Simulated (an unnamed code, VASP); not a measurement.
**SnO2 in VASP and in the unnamed code**

The input INCAR:

```
PREC = Accurate
ENCUT = 520
EDIFF = 1E-6
ISMEAR = 0
SIGMA = 0.05
LREAL = False
LASPH = True
NELM = 80
ALGO = Normal
ISIF = 2
LWAVE = False
LCHARG = True
GGA = PS
LELF = True
LVHAR = True
NBANDS = 20
```

File KPOINTS:

```
regular mesh
0
Gamma
  10 10 10
```

File POSCAR:

```
SnO2
1.0
    0.0000000000      2.5425519447      2.5425519447
    2.5425519447      0.0000000000      2.5425519447
    2.5425519447      2.5425519447      0.0000000000
Sn O
1 2
Direct
    0.0000000000      0.0000000000      0.0000000000
    0.2500000000      0.2500000000      0.2500000000
    0.7500000000      0.7500000000      0.7500000000
```

Input for the unnamed code:

```yaml
crystal:
  lattice:
    - [0.0, 2.5425519447, 2.5425519447]
    - [2.5425519447, 0.0, 2.5425519447]
    - [2.5425519447, 2.5425519447, 0.0]
  atoms:
    - { symbol: Sn, position: [0.0, 0.0, 0.0] }
    - { symbol: O, position: [0.25, 0.25, 0.25] }
    - { symbol: O, position: [0.75, 0.75, 0.75] }
basis:
  ecutwfc: 420
  ecutrho_ratio: 4
kpoints:
  mp_grid: { grid: [10, 10, 10] }
  band_path:
    path:
      - [[0.0, 0.0, 0.0], [0.5, 0.0, 0.5], [0.625, 0.25, 0.625]]
      - [[0.375, 0.375, 0.75], [0.0, 0.0, 0.0], [0.5, 0.5, 0.5], [0.5, 0.25, 0.75], [0.5, 0.0, 0.5]]
    npoints: 14
hamiltonian:
  xc: pbesol
scf:
  occupations: { method: gaussian, width: 0.05 }
  n_extra_bands: 12
output:
  forces: true
  stress: true
  eigenvalues: true
  populations: true
  dos: { projected: true, de: 0.02, nscf_kmesh: { grid: [15, 15, 15] } }
  bader: false
```

Alike in both runs: task single point; functional PBEsol; k mesh 10 × 10 × 10; occupations gaussian, width 0.05 eV; no spin polarisation.

```csv
,VASP,unnamed code
version,VASP 6.6.1,unnamed code
potentials or method,"VASP PAW PBE potentials, release 64 (Sn_d, O)","scalar-relativistic, plane waves, PAW"
plane-wave cutoff (eV),520,420
valence electrons in the cell,26,26
```

|  | VASP | unnamed code | unnamed code less VASP |
| --- | --- | --- | --- |
| gap on the k mesh at the Fermi level (eV) | 0.10 | 0.10 | +0.004 |
| least direct gap on the mesh (eV) | 1.49 | 1.50 | +0.002 |
| pressure (GPa) | 0.4 | -0.1 | -0.55 |

VASP's potentials were made for PBE, not for PBEsol.

Time and hardware:

|  | VASP | unnamed code |
| --- | --- | --- |
| wall time | not given | 2.3 s |
| run on | 1 core | 4 threads |
| processor | Intel Xeon Platinum 8559C (Emerald Rapids) | not recorded |
| launch command | `mpirun -np 1 vasp_std > vasp.out` | `dft run input.yaml --threads 4 --pin off --max-ram 4096MiB --backend cpu --events-out ev --progress --plain --runs-dir out` |

Each run was timed once on a host shared with other jobs, which can slow it. A time includes anything else that the run computed. The unnamed code was a development build. These times show the scale of the cost.
